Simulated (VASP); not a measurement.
# Mo2N in VASP: notebook

Runs on Mo2N. Level: PBE+D3(BJ). Tasks: single point.

Program: VASP 6.6.1. These are calculated values, not measurements. Logs are shortened: lines on timing, memory, paths and dates and some standing lists are left out, and cuts for length are marked.

### Step 1. The cell of the first run

The cell holds a slab with vacuum, 3 atoms: a = 2.993 Å, b = 2.993 Å, c = 30.000 Å, α = 90.00°, β = 90.00°, γ = 120.00°.

### Step 2. Single point, PBE+D3(BJ)

INCAR

```
  PREC = Accurate
  ENCUT = 520
  EDIFF = 1E-6
  ISMEAR = 0
  SIGMA = 0.1
  LREAL = False
  LASPH = True
  NELM = 120
  ALGO = Normal
  ISIF = 2
  LWAVE = False
  LCHARG = True
  LDIPOL = True
  IDIPOL = 3
  DIPOL = 0.5 0.5 0.500
  GGA = PE
  IVDW = 12
  LELF = True
  LVHAR = True
  LVACPOTAV = True
  NBANDS = 24
  GGA_COMPAT = False
  NELMDL = -8
```

KPOINTS

```
regular mesh
0
Gamma
  18 18 1
```

POSCAR

```
Mo2N
1.0
    2.9930000000      0.0000000000      0.0000000000
   -1.4965000000      2.5920140335      0.0000000000
    0.0000000000      0.0000000000     30.0000000000
Mo N
2 1
Direct
    0.3333333333      0.6666666667      0.5502666667
    0.6666666667      0.3333333333      0.4497333333
    0.0000000000      0.0000000000      0.5000000000
```

Potentials or basis: VASP PAW PBE potentials, release 64 (Mo_sv, N).

Command:

```
cat potpaw_PBE.64/Mo_sv/POTCAR potpaw_PBE.64/N/POTCAR > POTCAR
mpirun -np 1 vasp_std > vasp.out
```

OUTCAR:

```text
PREC = Accurate
   ENCUT = 520
   EDIFF = 1E-6
   ISMEAR = 0
   LREAL = False
   LASPH = True
   NELM = 120
   ISIF = 2
   GGA = PE
   IVDW = 12
   NELMDL = -8
 IVDW          = 12

 ion  position               nearest neighbor table
   1  0.333  0.667  0.550-   3 2.29   3 2.29   3 2.29   2 3.48   2 3.48   2 3.48
   2  0.667  0.333  0.450-   3 2.29   3 2.29   3 2.29   1 3.48   1 3.48   1 3.48
   3  0.000  0.000  0.500-   1 2.29   2 2.29   1 2.29   2 2.29   2 2.29   1 2.29

  LATTYP: Found a hexagonal cell.
 ALAT       =     2.9930000000
 C/A-ratio  =    10.0233879051

  Lattice vectors:

 A1 = (   2.9930000000,   0.0000000000,   0.0000000000)
 A2 = (  -1.4965000000,   2.5920140335,   0.0000000000)
 A3 = (   0.0000000000,   0.0000000000,  30.0000000000)

Analysis of symmetry for initial positions (statically):
=====================================================================
 Subroutine PRICEL returns:
 Original cell was already a primitive cell.

 Routine SETGRP: Setting up the symmetry group for a
 hexagonal supercell.

 Subroutine GETGRP returns: Found 12 space group operations
 (whereof 12 operations were pure point group operations)
 out of a pool of 24 trial point group operations.

The static configuration has the point symmetry D_3d.

Analysis of symmetry for dynamics (positions and initial velocities):
=====================================================================
 Subroutine PRICEL returns:
 Original cell was already a primitive cell.

 Routine SETGRP: Setting up the symmetry group for a
 hexagonal supercell.

 Subroutine GETGRP returns: Found 12 space group operations
 (whereof 12 operations were pure point group operations)
 out of a pool of 24 trial point group operations.

The dynamic configuration has the point symmetry D_3d.

 Subroutine INISYM returns: Found 12 space group operations
 (whereof 12 operations are pure point group operations),
 and found     1 'primitive' translations

----------------------------------------------------------------------------------------

                                     Primitive cell

  volume of cell :     232.7369

  direct lattice vectors                    reciprocal lattice vectors
     2.993000000  0.000000000  0.000000000     0.334112930  0.192900190  0.000000000
    -1.496500000  2.592014033  0.000000000     0.000000000  0.385800380  0.000000000
     0.000000000  0.000000000 30.000000000     0.000000000  0.000000000  0.033333333

  length of vectors
     2.993000000  2.993000000 30.000000000     0.385800380  0.385800380  0.033333333

  position of ions in fractional coordinates (direct lattice)
     0.333333333  0.666666667  0.550266667
     0.666666667  0.333333333  0.449733333
     0.000000000  0.000000000  0.500000000

  ion indices of the primitive-cell ions
   primitive index   ion index
                 1           1
                 2           2
                 3           3

----------------------------------------------------------------------------------------

 KPOINTS: regular mesh

Automatic generation of k-mesh.
 Grid dimensions read from file:
 generate k-points for:   18   18    1

 Generating k-lattice:

  Cartesian coordinates                     Fractional coordinates (reciprocal lattice)
     0.018561829  0.010716677  0.000000000     0.055555556 -0.000000000  0.000000000
     0.000000000  0.021433354  0.000000000     0.000000000  0.055555556  0.000000000
     0.000000000  0.000000000  0.033333333     0.000000000  0.000000000  1.000000000

  Length of vectors
     0.021433354  0.021433354  0.033333333

  Shift w.r.t. Gamma in fractional coordinates (k-lattice)
     0.000000000  0.000000000  0.000000000

 Subroutine IBZKPT returns following result:
 ===========================================

 Found     37 irreducible k-points:

 Following reciprocal coordinates:
            Coordinates               Weight
  0.000000  0.000000  0.000000      1.000000
  0.055556 -0.000000  0.000000      6.000000
  0.111111 -0.000000  0.000000      6.000000
  0.166667 -0.000000  0.000000      6.000000
  0.222222 -0.000000  0.000000      6.000000
  0.277778 -0.000000  0.000000      6.000000
[... 16 lines left out ...]
  0.333333  0.111111  0.000000     12.000000
  0.388889  0.111111  0.000000     12.000000
 [... further k-points ...]
   k-points           NKPTS =     37   k-points in BZ     NKDIM =     37   number of bands    NBANDS=     24
   number of dos      NEDOS =    301   number of ions     NIONS =      3
   total plane-waves  NPLWV = 129024
   dimension x,y,z NGX =    24 NGY =   24 NGZ =  224
   dimension x,y,z NGXF=    48 NGYF=   48 NGZF=  448
   ions per type =               2   1
   NGX,Y,Z   is equivalent  to a cutoff of  13.33, 13.33, 12.41 a.u.
   NGXF,Y,Z  is equivalent  to a cutoff of  26.66, 26.66, 24.83 a.u.
 SYSTEM =  unknown system
   PREC   = accura    normal or accurate (medium, high low for compatibility)
   ISTART =      0    job   : 0-new  1-cont  2-samecut
   ICHARG =      2    charge: 1-file 2-atom 10-const
   ISPIN  =      1    spin polarized calculation?
   LNONCOLLINEAR =      F non collinear calculations
   LSORBIT =      F    spin-orbit coupling
   LASPH  =      T    aspherical Exc in radial PAW
   ENCUT  =  520.0 eV  38.22 Ry    6.18 a.u.   5.56  5.56 55.78*2*pi/ulx,y,z
   NELM   =    120;   NELMIN=  2; NELMDL= -8     # of ELM steps
   EDIFF  = 0.1E-05   stopping-criterion for ELM
   LREAL  =      F    real-space projection
   EDIFFG = 0.1E-04   stopping-criterion for IOM
   NSW    =      0    number of steps for IOM
   IBRION =     -1    ionic relax: 0-MD 1-quasi-New 2-CG
   NFREE  =      0    steps in history (QN), initial steepest desc. (CG)
   ISIF   =      2    stress and relaxation
   ISYM   =      2    0-nonsym 1-usesym 2-fastsym
   POTIM  = 0.5000    time-step for ionic-motion
   TEBEG  =    0.0;   TEEND  =   0.0 temperature during run
   PSTRESS=    0.0 pullay stress
   NELECT =      33.0000    total number of electrons
   NUPDOWN=      -1.0000    fix difference up-down
   EMIN   =  10.00;   EMAX   =-10.00  energy-range for DOS
   EFERMI =   0.00;   METHOD = LEGACY
   ISMEAR =     0;   SIGMA  =   0.10  broadening in eV -4-tet -1-fermi 0-gaus
   EFERMI_NEDOS =   21; number of points for ismear=-14 and -15
   IALGO  =     38    algorithm
   IMIX   =      4    mixing-type and parameters
     AMIX     =   0.40;   BMIX     =  1.00
     AMIX_MAG =   1.60;   BMIX_MAG =  1.00
  volume/ion in A,a.u.               =      77.58       523.53
  Fermi-wavevector in a.u.,A,eV,Ry     =   0.853672  1.613206  9.915326  0.728756
  Thomas-Fermi vector in A             =   1.970151
   LORBIT       =      0    0 simple, 1 ext, 2 COOP (PROOUT), +10 PAW based schemes
   GGA     = PE    functional components
   LHFCALC =     F    Hartree Fock is set to
   AEXX    =    0.0000 exact exchange contribution
   IVDW    =    12    specifies the selected vdW correction
   LEPSILON=     F    determine dielectric tensor
   LRPA    =     F    only Hartree local field effects (RPA)
 non-spin polarized calculation
 Gauss-broadening in eV      SIGMA  =   0.10
  energy-cutoff  :      520.00
  volume of cell :      232.74
 maximum number of plane-waves:      6363
 NGX is ok and might be reduce to    24
   NGX = 11   NGY = 11   NGZ =111

 number of electron      32.9999999 magnetization

 dipolmoment           0.000000      0.000000      0.000000 electrons x Angstroem

 Free energy of the ion-electron system (eV)
  ---------------------------------------------------
  ext. energy  EPLUGINS =         0.00000000
  ---------------------------------------------------
  free energy    TOTEN  =       -26.90830059 eV

  energy without entropy =      -26.88997878  energy(sigma->0) =      -26.89913969

 E-fermi :  -2.1368     XC(G=0):  -2.9713

 val. band max:       -2.1538179108   @ k =   0.2778   0.1667   0.0000
 cond. band min:      -2.1161838271   @ k =   0.2778   0.2222   0.0000
 fundamental gap:      0.0376340837
 Fermi energy:        -2.1367675814

 k-point     1 :       0.0000    0.0000    0.0000
  band No.  band energies     occupation
      1     -63.7243      2.00000
      2     -63.7155      2.00000
      3     -37.9808      2.00000
      4     -37.8520      2.00000
      5     -37.3676      2.00000
      6     -37.3676      2.00000
[... 16 lines left out ...]
     23       0.6699      0.00000
     24       0.6699      0.00000

 k-point     2 :       0.0556   -0.0000    0.0000
  band No.  band energies     occupation
      1     -63.7220      2.00000
      2     -63.7133      2.00000
      3     -37.9771      2.00000
      4     -37.8501      2.00000
      5     -37.3857      2.00000
      6     -37.3801      2.00000
[... 16 lines left out ...]
     23       0.5521      0.00000
     24       0.6974      0.00000

 k-point     3 :       0.1111   -0.0000    0.0000
  band No.  band energies     occupation
      1     -63.7155      2.00000
      2     -63.7072      2.00000
      3     -37.9665      2.00000
      4     -37.8446      2.00000
      5     -37.4377      2.00000
      6     -37.4310      2.00000
[... 16 lines left out ...]
     23       0.3579      0.00000
     24       0.7769      0.00000

 k-point     4 :       0.1667   -0.0000    0.0000
  band No.  band energies     occupation
      1     -63.7056      2.00000
      2     -63.6978      2.00000
      3     -37.9503      2.00000
      4     -37.8364      2.00000
      5     -37.5168      2.00000
      6     -37.5080      2.00000
[... 16 lines left out ...]
     23       0.5334      0.00000
     24       0.8951      0.00000

 k-point     5 :       0.2222   -0.0000    0.0000
  band No.  band energies     occupation
      1     -63.6933      2.00000
      2     -63.6863      2.00000
      3     -37.9302      2.00000
      4     -37.8269      2.00000
      5     -37.6126      2.00000
      6     -37.6013      2.00000
[... 16 lines left out ...]
     23       1.0246      0.00000
     24       1.1415      0.00000

 k-point     6 :       0.2778   -0.0000    0.0000
  band No.  band energies     occupation
      1     -63.6801      2.00000
      2     -63.6741      2.00000
      3     -37.9092      2.00000
      4     -37.8182      2.00000
      5     -37.7120      2.00000
      6     -37.6986      2.00000
[... 16 lines left out ...]
     23       1.1325      0.00000
     24       1.8336      0.00000
[... 379 lines left out ...]
 k-point    21 :       0.2222    0.1111    0.0000
  band No.  band energies     occupation
      1     -63.6760      2.00000
      2     -63.6703      2.00000
      3     -37.9026      2.00000
      4     -37.8153      2.00000
      5     -37.7197      2.00000
      6     -37.7111      2.00000
[... 16 lines left out ...]
     23       0.6860      0.00000
     24       2.1617      0.00000

 k-point    22 :       0.2778    0.1111    0.0000
  band No.  band energies     occupation
      1     -63.6643      2.00000
      2     -63.6596      2.00000
      3     -37.8875      2.00000
      4     -37.8178      2.00000
      5     -37.7897      2.00000
      6     -37.7847      2.00000
[... 16 lines left out ...]
     23       1.0800      0.00000
     24       2.7534      0.00000

 k-point    23 :       0.3333    0.1111    0.0000
  band No.  band energies     occupation
      1     -63.6546      2.00000
      2     -63.6509      2.00000
      3     -37.8949      2.00000
      4     -37.8652      2.00000
      5     -37.8281      2.00000
      6     -37.7970      2.00000
[... 16 lines left out ...]
     23       1.9036      0.00000
     24       3.3973      0.00000

 k-point    24 :       0.3889    0.1111    0.0000
  band No.  band energies     occupation
      1     -63.6481      2.00000
      2     -63.6453      2.00000
      3     -37.9249      2.00000
      4     -37.9022      2.00000
      5     -37.8308      2.00000
      6     -37.7957      2.00000
[... 16 lines left out ...]
     23       2.8168      0.00000
     24       4.0986      0.00000

 [... further k-points ...]

------------------------ aborting loop because EDIFF is reached ----------------------------------------

 Edisp (eV)   -0.84841

 E8    (eV) :    -0.3901

  FORCE on cell =-STRESS in cart. coord.  units (eV):
  Direction    XX          YY          ZZ          XY          YZ          ZX
  --------------------------------------------------------------------------------------
  -------------------------------------------------------------------------------------
  Total     -12.09723   -12.09723    -7.94807     0.00000     0.00000     0.00000
  in kB     -83.27817   -83.27817   -54.71508     0.00000     0.00000     0.00000
  external pressure =      -73.76 kB  Pullay stress =        0.00 kB

 VOLUME and BASIS-vectors are now :
 -----------------------------------------------------------------------------
  energy-cutoff  :      520.00
  volume of cell :      232.74
      direct lattice vectors                 reciprocal lattice vectors
     2.993000000  0.000000000  0.000000000     0.334112930  0.192900190  0.000000000
    -1.496500000  2.592014033  0.000000000     0.000000000  0.385800380  0.000000000
     0.000000000  0.000000000 30.000000000     0.000000000  0.000000000  0.033333333

 POSITION                                       TOTAL-FORCE (eV/Angst)
 -----------------------------------------------------------------------------------
     -0.00000      1.72801     16.50800         0.000000      0.000000     -2.626958
      1.49650      0.86400     13.49200        -0.000000     -0.000000      2.626958
      0.00000      0.00000     15.00000        -0.000000      0.000000      0.000000
 -----------------------------------------------------------------------------------
    total drift:                                0.000000     -0.000000     -0.000000

  FREE ENERGIE OF THE ION-ELECTRON SYSTEM (eV)
  ---------------------------------------------------
  free  energy   TOTEN  =       -27.7567124306 eV

  energy  without entropy=      -27.7383906252  energy(sigma->0) =      -27.74755153

 vacuum level on the upper side and lower side of the slab         2.835         2.835
```

Run time: 2.8 min. Hardware: 1 thread of Intel Xeon 6975P-C (Granite Rapids), shared host; peak memory 0.46 GiB.

Results:

```
Free energy                : -27.7567 eV
Largest force              : 2.627 eV/Å
Band gap on the k mesh     : zero (an odd number of electrons rules out a gap without spin polarisation)
Dispersion energy per atom : -0.283 eV
```

Forces on the atoms (eV/Å):
```
Mo   0.000  0.000 -2.627
Mo   0.000  0.000  2.627
N    0.000  0.000  0.000
```

Levels at points of the mesh, in eV from the Fermi level:
```tsv
k point	band 12	band 13	band 14	band 15	band 16	band 17	band 18	band 19	band 20	band 21
(0.00, 0.00, 0.00)	-3.54	-3.42	-0.84	-0.84	-0.79	-0.66	-0.33	0.31	0.31	0.72
(0.50, 0.00, 0.00)	-4.05	-3.41	-1.48	-0.74	0.14	0.68	0.69	1.65	2.24	2.61
```

### Step 3. Single point, PBE+D3(BJ)

This run uses another cell than the first one.

INCAR

```
SYSTEM = Mo2N
PREC = Accurate ; ENCUT = 520
EDIFF = 1E-6 ; ISMEAR = 0
SIGMA = 0.1 ; LREAL = .False.
LASPH = .True. ; NELM = 120
ALGO = Normal ; ISIF = 2
LWAVE = .False. ; LCHARG = .False.
LDIPOL = .True. ; IDIPOL = 3
DIPOL = 0.5 0.5 0.500 ; GGA = PE
IVDW = 12 ; NBANDS = 24
GGA_COMPAT = .False. ; NELMDL = -8
```

KPOINTS

```
regular mesh
0
Gamma
  18 18 1
  0 0 0
```

POSCAR

```
Mo2N
1.0
    2.7720000000      0.0000000000      0.0000000000
   -1.3860000000      2.4006224193      0.0000000000
    0.0000000000      0.0000000000     30.0000000000
Mo N
2 1
Direct
    0.3333333333      0.6666666667      0.5470166667
    0.6666666667      0.3333333333      0.4529833333
    0.0000000000      0.0000000000      0.5000000000
```

Potentials or basis: VASP PAW PBE potentials, release 64 (Mo_sv, N).

Command:

```
cat potpaw_PBE.64/Mo_sv/POTCAR potpaw_PBE.64/N/POTCAR > POTCAR
mpirun -np 1 vasp_std > vasp.out
```

It took 2.5 min on 1 thread of Intel Xeon 6975P-C (Granite Rapids), shared host; peak memory 0.44 GiB.

It converged, with:

```
Free energy                : -29.0551 eV
Largest force              : 0.039 eV/Å
Band gap on the k mesh     : zero (an odd number of electrons rules out a gap without spin polarisation)
Dispersion energy per atom : -0.341 eV
```

Forces on the atoms (eV/Å):
```
Mo   0.000  0.000  0.039
Mo   0.000  0.000 -0.039
N    0.000  0.000  0.000
```

Levels at points of the mesh, in eV from the Fermi level:
| k point | band 14 | band 15 | band 16 | band 17 | band 18 | band 19 |
| --- | --- | --- | --- | --- | --- | --- |
| (0.00, 0.00, 0.00) | -1.20 | -1.20 | -1.02 | -0.99 | -0.53 | 0.43 |
| (0.50, 0.00, 0.00) | -2.07 | -0.79 | 0.40 | 1.01 | 1.04 | 2.29 |
